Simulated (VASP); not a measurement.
# SnBi4Te (P4mm) in VASP: single point with PBE

Aim: the single point of SnBi4Te with PBE.

Program: VASP 6.6.1. These are calculated values, not measurements. Logs are shortened: lines on timing, memory, paths and dates and some standing lists are left out, and cuts for length are marked.

## (1) The cell of the first run

Symmetry: P4mm, No. 99, tetragonal system. Conventional cell: a = 4.015 Å, b = 4.015 Å, c = 11.653 Å, α = 90.00°, β = 90.00°, γ = 90.00°. Within 4.2 Å of Sn (site symmetry 4mm) lie 4 Te at 3.20 Å and 6 Bi at 3.51 to 4.13 Å and 4 Sn at 4.01 Å. Within 4.5 Å of Bi (site symmetry 4mm) lie 9 Bi at 3.39 to 4.01 Å and 4 Sn at 3.64 Å and 1 Te at 3.77 Å. Within 4.6 Å of Bi (site symmetry 4mm) lie 4 Te at 3.49 Å and 9 Bi at 3.51 to 4.01 Å and 1 Sn at 3.51 Å. Bi (site symmetry 4mm) has 13 Bi at 3.45 to 4.01 Å and 1 Te at 4.09 Å within 4.5 Å. Within 4.5 Å of Bi (site symmetry 4mm) lie 13 Bi at 3.39 to 4.01 Å and 1 Sn at 4.13 Å. Within 4.2 Å of Te (site symmetry 4mm) lie 4 Sn at 3.20 Å and 6 Bi at 3.49 to 4.09 Å and 4 Te at 4.01 Å.

The cell was generated, and may not be a known phase.

## (2) Single point, PBE

Contents of INCAR:

```
PREC = Accurate
ENCUT = 500
EDIFF = 1E-6
ISMEAR = 0
SIGMA = 0.2
LREAL = F
LASPH = T
NELM = 120
ALGO = Normal
ISIF = 2
LWAVE = F
LCHARG = F
GGA = PE
NBANDS = 49
GGA_COMPAT = F
```

Contents of KPOINTS:

```
regular mesh
0
Gamma
  4 4 2
```

Contents of POSCAR:

```
SnBi4Te
1.0
    4.0148400189      0.0000000000      0.0000000000
    0.0000000000      4.0148400189      0.0000000000
    0.0000000000      0.0000000000     11.6532866916
Sn Bi Te
1 4 1
Direct
    0.0000000000      0.0000000000      0.4405208875
    0.5000000000      0.5000000000      0.2446160868
    0.0000000000      0.0000000000      0.7420992647
    0.5000000000      0.5000000000      0.9185903048
    0.0000000000      0.0000000000      0.0861274711
    0.5000000000      0.5000000000      0.5680449550
```

Potentials or basis: VASP PAW PBE potentials, release 64 (Sn_d, Bi_d, Te).

Started as:

```console
> cat potpaw_PBE.64/Sn_d/POTCAR potpaw_PBE.64/Bi_d/POTCAR potpaw_PBE.64/Te/POTCAR > POTCAR
> mpirun -np 1 vasp_std > vasp.out
```

OUTCAR:

```text
PREC = Accurate
   ENCUT = 500
   EDIFF = 1E-6
   ISMEAR = 0
   LREAL = F
   LASPH = T
   NELM = 120
   ISIF = 2
   GGA = PE

 ion  position               nearest neighbor table
   1  0.000  0.000  0.441-   6 3.20   6 3.20   6 3.20   6 3.20   3 3.51   2 3.64   2 3.64   2 3.64
                             2 3.64
   2  0.500  0.500  0.245-   5 3.39   5 3.39   5 3.39   5 3.39   1 3.64   1 3.64   1 3.64   1 3.64
                             6 3.77   4 3.80
   3  0.000  0.000  0.742-   6 3.49   6 3.49   6 3.49   6 3.49   4 3.51   4 3.51   4 3.51   4 3.51
                             1 3.51
   4  0.500  0.500  0.919-   5 3.45   5 3.45   5 3.45   5 3.45   3 3.51   3 3.51   3 3.51   3 3.51
                             2 3.80
   5  0.000  0.000  0.086-   2 3.39   2 3.39   2 3.39   2 3.39   4 3.45   4 3.45   4 3.45   4 3.45

   6  0.500  0.500  0.568-   1 3.20   1 3.20   1 3.20   1 3.20   3 3.49   3 3.49   3 3.49   3 3.49
                             2 3.77

  LATTYP: Found a simple tetragonal cell.
 ALAT       =     4.0148400189
 C/A-ratio  =     2.9025531869

  Lattice vectors:

 A1 = (   4.0148400189,   0.0000000000,   0.0000000000)
 A2 = (   0.0000000000,   4.0148400189,   0.0000000000)
 A3 = (   0.0000000000,   0.0000000000,  11.6532866916)

Analysis of symmetry for initial positions (statically):
=====================================================================
 Subroutine PRICEL returns:
 Original cell was already a primitive cell.

 Routine SETGRP: Setting up the symmetry group for a
 simple tetragonal supercell.

 Subroutine GETGRP returns: Found  8 space group operations
 (whereof  8 operations were pure point group operations)
 out of a pool of 16 trial point group operations.

The static configuration has the point symmetry C_4v.

Analysis of symmetry for dynamics (positions and initial velocities):
=====================================================================
 Subroutine PRICEL returns:
 Original cell was already a primitive cell.

 Routine SETGRP: Setting up the symmetry group for a
 simple tetragonal supercell.

 Subroutine GETGRP returns: Found  8 space group operations
 (whereof  8 operations were pure point group operations)
 out of a pool of 16 trial point group operations.

The dynamic configuration has the point symmetry C_4v.

 Subroutine INISYM returns: Found  8 space group operations
 (whereof  8 operations are pure point group operations),
[... 92 lines left out ...]
   LREAL  =      F    real-space projection
   EDIFFG = 0.1E-04   stopping-criterion for IOM
   NSW    =      0    number of steps for IOM
   IBRION =     -1    ionic relax: 0-MD 1-quasi-New 2-CG
   NFREE  =      0    steps in history (QN), initial steepest desc. (CG)
   ISIF   =      2    stress and relaxation
   ISYM   =      2    0-nonsym 1-usesym 2-fastsym
   POTIM  = 0.5000    time-step for ionic-motion
   TEBEG  =    0.0;   TEEND  =   0.0 temperature during run
   PSTRESS=    0.0 pullay stress
   NELECT =      80.0000    total number of electrons
   NUPDOWN=      -1.0000    fix difference up-down
   EMIN   =  10.00;   EMAX   =-10.00  energy-range for DOS
   EFERMI =   0.00;   METHOD = LEGACY
   ISMEAR =     0;   SIGMA  =   0.20  broadening in eV -4-tet -1-fermi 0-gaus
   EFERMI_NEDOS =   21; number of points for ismear=-14 and -15
   IALGO  =     38    algorithm
   IMIX   =      4    mixing-type and parameters
     AMIX     =   0.40;   BMIX     =  1.00
     AMIX_MAG =   1.60;   BMIX_MAG =  1.00
  volume/ion in A,a.u.               =      31.31       211.27
  Fermi-wavevector in a.u.,A,eV,Ry     =   1.231714  2.327602 20.641660  1.517119
  Thomas-Fermi vector in A             =   2.366513
   LORBIT       =      0    0 simple, 1 ext, 2 COOP (PROOUT), +10 PAW based schemes
   GGA     = PE    functional components
   LHFCALC =     F    Hartree Fock is set to
   AEXX    =    0.0000 exact exchange contribution
   IVDW    =     0    specifies the selected vdW correction
   LEPSILON=     F    determine dielectric tensor
   LRPA    =     F    only Hartree local field effects (RPA)
 non-spin polarized calculation
 Gauss-broadening in eV      SIGMA  =   0.20
  energy-cutoff  :      500.00
  volume of cell :      187.84
 maximum number of plane-waves:      4811
 NGX is ok and might be reduce to    30

 number of electron      80.0000047 magnetization

 Free energy of the ion-electron system (eV)
  ---------------------------------------------------
  ext. energy  EPLUGINS =         0.00000000
  ---------------------------------------------------
  free energy    TOTEN  =       -22.18018650 eV

  energy without entropy =      -22.13683615  energy(sigma->0) =      -22.15851133

 E-fermi :   7.3561     XC(G=0): -10.0539

 val. band max:        7.2665033951   @ k =   0.2500   0.0000   0.5000
 cond. band min:       7.4032140977   @ k =   0.2500   0.2500   0.0000
 fundamental gap:      0.1367107026
 Fermi energy:         7.3560528176

 k-point     1 :       0.0000    0.0000    0.0000
  band No.  band energies     occupation
      1     -15.6509      2.00000
      2     -15.6320      2.00000
      3     -15.6265      2.00000
      4     -15.6251      2.00000
      5     -15.6251      2.00000
      6     -15.5721      2.00000
[... 613 lines left out ...]
     48       9.9720      0.00000
     49       9.9720      0.00000

------------------------ aborting loop because EDIFF is reached ----------------------------------------

  FORCE on cell =-STRESS in cart. coord.  units (eV):
  Direction    XX          YY          ZZ          XY          YZ          ZX
  --------------------------------------------------------------------------------------
  -------------------------------------------------------------------------------------
  Total       -0.5314822     -0.5314822     -0.3534028      0.0000000      0.0000000      0.0000000
  in kB       -4.5332991     -4.5332991     -3.0143636      0.0000000      0.0000000      0.0000000
  external PRESSURE =      -4.0269872 kB  Pullay stress =       0.0000000 kB

 VOLUME and BASIS-vectors are now :
 -----------------------------------------------------------------------------
  energy-cutoff  :      500.00
  volume of cell :      187.84
      direct lattice vectors                 reciprocal lattice vectors
     4.014840019  0.000000000  0.000000000     0.249075927  0.000000000  0.000000000
     0.000000000  4.014840019  0.000000000     0.000000000  0.249075927  0.000000000
     0.000000000  0.000000000 11.653286692     0.000000000  0.000000000  0.085812700

 POSITION                                       TOTAL-FORCE (eV/Angst)
 -----------------------------------------------------------------------------------
      0.00000      0.00000      5.13352         0.000000      0.000000      0.032905
      2.00742      2.00742      2.85058         0.000000     -0.000000      0.021277
      0.00000      0.00000      8.64790        -0.000000      0.000000     -0.044152
      2.00742      2.00742     10.70460         0.000000      0.000000     -0.016502
      0.00000      0.00000      1.00367         0.000000      0.000000      0.038664
      2.00742      2.00742      6.61959         0.000000      0.000000     -0.032191
 -----------------------------------------------------------------------------------
    total drift:                                0.000000      0.000000     -0.000230

  FREE ENERGIE OF THE ION-ELECTRON SYSTEM (eV)
  ---------------------------------------------------
  free  energy   TOTEN  =       -22.1801865030 eV

  energy  without entropy=      -22.1368361490  energy(sigma->0) =      -22.15851133
```

OSZICAR:

```text
N       E                     dE             d eps       ncg     rms          rms(c)
DAV:   1     0.953295610717E+03    0.95330E+03   -0.38696E+04  1176   0.198E+03
DAV:   2     0.108620116251E+03   -0.84468E+03   -0.82640E+03  1184   0.572E+02
DAV:   3    -0.150593420879E+02   -0.12368E+03   -0.11899E+03  1385   0.217E+02
DAV:   4    -0.219566654596E+02   -0.68973E+01   -0.68358E+01  1318   0.537E+01
DAV:   5    -0.222682384141E+02   -0.31157E+00   -0.31125E+00  1465   0.108E+01    0.586E+00
DAV:   6    -0.221757584494E+02    0.92480E-01   -0.20686E-01  1551   0.515E+00    0.354E+00
DAV:   7    -0.221816714014E+02   -0.59130E-02   -0.17733E-01  1358   0.352E+00    0.921E-01
DAV:   8    -0.221802718455E+02    0.13996E-02   -0.35396E-02  1318   0.252E+00    0.235E-01
DAV:   9    -0.221801523868E+02    0.11946E-03   -0.79925E-03  1473   0.772E-01    0.142E-01
DAV:  10    -0.221801592802E+02   -0.68933E-05   -0.16505E-03  1445   0.415E-01    0.392E-02
DAV:  11    -0.221801859042E+02   -0.26624E-04   -0.20768E-04  1352   0.137E-01    0.266E-02
DAV:  12    -0.221801871724E+02   -0.12683E-05   -0.19614E-05  1434   0.272E-02    0.741E-03
DAV:  13    -0.221801865030E+02    0.66946E-06   -0.21499E-06   897   0.163E-02
   1 F= -.22180187E+02 E0= -.22158511E+02  d E =-.433504E-01
```

Wall time 3.3 min (1 thread of Intel Xeon 8481C, shared host); peak memory 0.32 GiB.

Results:

| Quantity | Value |
| --- | --- |
| Free energy | -22.1802 eV |
| Pressure | -0.4 GPa |
| Largest force | 0.044 eV/Å |
| Band gap on the k mesh | zero (bands 40 and 41 overlap by 2.55 eV) |

Forces on the atoms (eV/Å):
```
Sn   0.000  0.000  0.033
Bi   0.000  0.000  0.021
Bi   0.000  0.000 -0.044
Bi   0.000  0.000 -0.017
Bi   0.000  0.000  0.039
Te   0.000  0.000 -0.032
```

Levels at points of the mesh, in eV from the Fermi level:
```csv
k point,band 36,band 37,band 38,band 39,band 40,band 41,band 42,band 43
"(0.00, 0.00, 0.00)",-1.18,-1.16,-1.16,-0.11,-0.11,0.94,1.17,2.35
"(0.50, 0.00, 0.00)",-0.67,-0.54,-0.48,0.85,0.87,1.02,1.26,1.48
"(0.50, 0.50, 0.00)",-3.20,-3.20,-2.28,-1.53,-1.41,-1.04,-0.36,-0.36
"(0.00, 0.00, 0.50)",-1.40,-1.40,-1.00,-0.54,0.42,0.42,1.46,1.46
"(0.50, 0.00, 0.50)",-1.78,-1.59,-0.67,0.93,0.98,1.16,1.54,1.56
"(0.50, 0.50, 0.50)",-2.67,-2.48,-2.48,-2.05,-1.57,-1.57,-0.52,0.29
```

Caveat: the k points lie up to 0.39 Å⁻¹ apart, too coarse for converged energies and pressures of a metal; spin-orbit coupling is left out, which moves the levels of the heavy elements.

The gap in the log of VASP goes by the Fermi energy; the results here count the filled bands.